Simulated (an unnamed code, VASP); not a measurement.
Cd2S in VASP and in the unnamed code

Contents of INCAR:

```
SYSTEM = Cd2S
PREC     = Accurate       ! precision mode
ENCUT    = 520            ! plane-wave cutoff, eV
EDIFF    = 1E-7           ! SCF threshold, eV
ISMEAR   = 0              ! smearing method
SIGMA    = 0.1            ! smearing width, eV
LREAL    = .False.        ! projectors in reciprocal space
LASPH    = .True.         ! aspherical terms in the spheres
NELM     = 80             ! most SCF steps
ALGO     = Normal         ! electronic algorithm
ISIF     = 2              ! what is computed and relaxed
LWAVE    = .False.        ! write WAVECAR
LCHARG   = .True.         ! write CHGCAR
GGA      = PE             ! functional
LELF     = .True.         ! ELF
LVHAR    = .True.       
NBANDS   = 39             ! bands
```

The input KPOINTS:

```
Automatic mesh
0
Gamma
  4 4 4
  0 0 0
```

Contents of POSCAR:

```
Cd2S
1.0
    0.0000000000      4.1273428700      4.1273428700
    4.1273428700      0.0000000000      4.1273428700
    4.1273428700      4.1273428700      0.0000000000
Cd S
4 2
Direct
    0.1250000000      0.6250000000      0.1250000000
    0.1250000000      0.1250000000      0.6250000000
    0.6250000000      0.1250000000      0.1250000000
    0.1250000000      0.1250000000      0.1250000000
    0.7500000000      0.7500000000      0.7500000000
    0.5000000000      0.5000000000      0.5000000000
```

Input for the unnamed code:

```yaml
crystal:
  lattice:
    - [0.0, 4.12734287, 4.12734287]
    - [4.12734287, 0.0, 4.12734287]
    - [4.12734287, 4.12734287, 0.0]
  atoms:
    - { symbol: Cd, position: [0.125, 0.625, 0.125] }
    - { symbol: Cd, position: [0.125, 0.125, 0.625] }
    - { symbol: Cd, position: [0.625, 0.125, 0.125] }
    - { symbol: Cd, position: [0.125, 0.125, 0.125] }
    - { symbol: S, position: [0.75, 0.75, 0.75] }
    - { symbol: S, position: [0.5, 0.5, 0.5] }
basis:
  ecutwfc: 420
kpoints:
  mp_grid: { grid: [4, 4, 4] }
hamiltonian:
  xc: pbe
scf:
  occupations: { method: gaussian, width: 0.1 }
  lower_state_search: "off"
output:
  forces: true
  stress: true
  eigenvalues: true
```

Change from the starting cell: species swapped into the YbFe2 type (Fd-3m, No. 227).

Alike in both runs: task single point; functional PBE; k mesh 4 × 4 × 4; occupations gaussian, width 0.1 eV; no spin polarisation.

|  | VASP | unnamed code |
| --- | --- | --- |
| version | VASP 6.6.1 | unnamed code |
| potentials or method | VASP PAW PBE potentials, release 64 (Cd, S) | scalar-relativistic, plane waves, PAW |
| plane-wave cutoff (eV) | 520 | 420 |
| valence electrons in the cell | 60 | 92 |

The unnamed code gave:

| Item | Value |
| --- | --- |
| gap on the k mesh at the Fermi level (eV) | 0.39 |
| least direct gap on the mesh (eV) | 0.47 |
| pressure (GPa) | -3.4 |

**Question.** Which values does VASP return?

**Answer.** gap on the k mesh at the Fermi level (eV): 0.39; least direct gap on the mesh (eV): 0.47; pressure (GPa): -3.1.

VASP's potentials hold 60 valence electrons a cell and the unnamed code's 92, so a difference there can come from the potentials and not from the codes.

How long it took:

|  | VASP | unnamed code |
| --- | --- | --- |
| wall time | not given | 2.7 s |
| run on | 1 core | 1 thread |
| processor | AMD EPYC 9R45 (Zen 5) | Arm Neoverse V2 |
| launch command | `mpirun -np 1 vasp_std > vasp.out` | `dft run input.yaml --threads 1 --pin off --max-ram 2048MiB --backend cpu --events-out ev --progress --plain --runs-dir out` |

Each run was timed once on a host shared with other jobs, which can slow it. A time includes anything else that the run computed. The unnamed code was a development build. These times show the scale of the cost.
